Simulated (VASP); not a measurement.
Write the native input for VASP 6.6.1 that does the following.

```
Task                   : single point
Functional             : PBE
Potentials or basis    : VASP PAW PBE potentials, release 64 (Te, Sb, Ge_d)
Cutoff                 : 520 eV
k mesh                 : 7 × 7 × 2
Occupations            : gaussian, width 0.012 eV
Spin                   : no spin polarisation
Dipole correction      : no
Further INCAR settings : ALGO = Normal; EDIFF = 1e-06; NBANDS = 44
```

The structure of Ge2Sb2Te5 lies in POSCAR:

```
Ge2Sb2Te5
1.0
    4.2940644248      0.0000000000      0.0000000000
   -2.1470322124      3.7187688774      0.0000000000
    0.0000000000      0.0000000000     17.1013460000
Te Sb Ge
5 2 2
Direct
    0.6666666667      0.3333333333      0.4198920000
    0.3333333333      0.6666666667      0.5801080000
    0.3333333333      0.6666666667      0.2015420000
    0.6666666667      0.3333333333      0.7984580000
    0.0000000000      0.0000000000      0.0000000000
    0.0000000000      0.0000000000      0.3200680000
    0.0000000000      0.0000000000      0.6799320000
    0.6666666667      0.3333333333      0.1028950000
    0.3333333333      0.6666666667      0.8971050000
```

These files were run (other wordings do the same):

INCAR

```
PREC = Accurate
ENCUT = 520
EDIFF = 1E-6
ISMEAR = 0
SIGMA = 0.012
LREAL = False
LASPH = True
NELM = 60
ALGO = Normal
ISIF = 2
LWAVE = False
LCHARG = False
GGA = PE
NBANDS = 44
```

KPOINTS

```
Automatic mesh
0
Gamma
  7 7 2
```

Potentials or basis: VASP PAW PBE potentials, release 64 (Te, Sb, Ge_d).

Run with:

```bash
$ cat potpaw_PBE.64/Te/POTCAR potpaw_PBE.64/Sb/POTCAR potpaw_PBE.64/Ge_d/POTCAR > POTCAR
$ mpirun -np 1 vasp_std > vasp.out
```

It gave:

- Pressure: 0.4 GPa
- Largest force: 0.091 eV/Å
- Band gap on the k mesh: 0.27 eV

Caveat: spin-orbit coupling is left out, which moves the levels of the heavy elements.

Wall time 4.7 min on 1 thread of Intel Xeon 8481C, with other jobs on the host, peak memory 0.45 GiB.
